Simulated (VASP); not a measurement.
A run of VASP 6.6.1 is set up as follows.

The input INCAR:

```
PREC = Accurate
ENCUT = 520
EDIFF = 1E-6
ISMEAR = -1
SIGMA = 0.05
LREAL = False
LASPH = True
NELM = 150
ALGO = Normal
ISIF = 2
LWAVE = False
LCHARG = True
ISPIN = 2
MAGMOM = 1.7 1.7 1.7
LORBIT = 11
LMAXMIX = 4
GGA = B5
ALDAX = 1.0
AGGAX = 1.0
AGGAC = 1.0
ALDAC = 0.0
LELF = True
LVHAR = True
NBANDS = 24
```

File KPOINTS:

```
Automatic mesh
0
Gamma
  9 9 13
```

Contents of POSCAR:

```
Co
1.0
    4.0187284888      0.0000000000      0.0000000000
   -2.0093642444      3.4803209622      0.0000000000
    0.0000000000      0.0000000000      2.4797070148
Co
3
Direct
    0.0000000000      0.0000000000      0.0000000000
    0.3333333333      0.6666666667      0.5000000000
    0.6666666667      0.3333333333      0.5000000000
```

Potentials or basis: VASP PAW PBE potentials, release 64 (Co).

Command:

```bash
$ cat potpaw_PBE.64/Co/POTCAR > POTCAR
$ mpirun -np 1 vasp_std > vasp.out
```

(1) Predict the net moment.

(2) What does it give for the pressure?

(3) Estimate the band gap on the k mesh.

(4) Estimate the site moments.

Results:

(1) 4.97 μB per cell.

(2) -0.2 GPa.

(3) zero (filled and empty bands overlap).

(4) Co +1.64, +1.70 (each value once) μB.

Caveat: the PAW data sets were made with another functional, which shifts forces and pressure a little.

Cost: the BLYP single point behind this (3 atoms in its input) took 74 s on one MPI rank of Intel Xeon 6975P-C (Granite Rapids). The host was shared with other jobs.
